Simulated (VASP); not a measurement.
Set up this calculation in VASP 6.6.1, as the native input.

* Task: single point
* Functional: PBEsol
* Potentials or basis: VASP PAW PBE potentials, release 64 (K_sv)
* Cutoff: 500 eV
* k mesh: 8 × 8 × 8
* Occupations: gaussian, width 0.1 eV
* Spin: no spin polarisation
* Dipole correction: no
* Further INCAR settings: ALGO = Normal; EDIFF = 1e-06; NBANDS = 10

The structure of K lies in POSCAR:

```
K
1.0
    4.7741134659      0.0000000000      0.0000000000
    0.0000000000      4.3861739118      0.0000000000
    0.0000000000      0.0000000000      4.3861739118
K
1
Direct
    0.0000000000      0.0000000000      0.0000000000
```

This cell differs from its parent crystal: strained.

These files were run (other wordings do the same):

INCAR

```
SYSTEM = K
PREC     = Accurate       ! precision mode
ENCUT    = 500            ! plane-wave cutoff, eV
EDIFF    = 1E-6           ! SCF threshold, eV
ISMEAR   = 0              ! smearing method
SIGMA    = 0.1            ! smearing width, eV
LREAL    = .FALSE.        ! projectors in reciprocal space
LASPH    = .TRUE.         ! aspherical terms in the spheres
NELM     = 120            ! most SCF steps
ALGO     = Normal         ! electronic algorithm
ISIF     = 2              ! what is computed and relaxed
LWAVE    = .FALSE.        ! write WAVECAR
LCHARG   = .TRUE.         ! write CHGCAR
GGA      = PS             ! functional
LELF     = .TRUE.         ! ELF
LVHAR    = .TRUE.       
NBANDS   = 10             ! bands
GGA_COMPAT= .FALSE.
```

KPOINTS

```
Automatic mesh
0
G
  8 8 8
  0 0 0
```

Potentials or basis: VASP PAW PBE potentials, release 64 (K_sv).

The run is started by

```sh
$ cat potpaw_PBE.64/K_sv/POTCAR > POTCAR
$ mpirun -np 1 vasp_std > vasp.out
```

It gave:

```
Pressure               : -0.4 GPa
Band gap on the k mesh : zero (an odd number of electrons rules out a gap without spin polarisation)
```

Caveat: the cell differs from its parent crystal (strained); the PAW data sets were made with another functional, which shifts forces and pressure a little.

Wall time 29 s on 1 thread of Intel Xeon 8481C (shared host), peak memory 0.21 GiB.
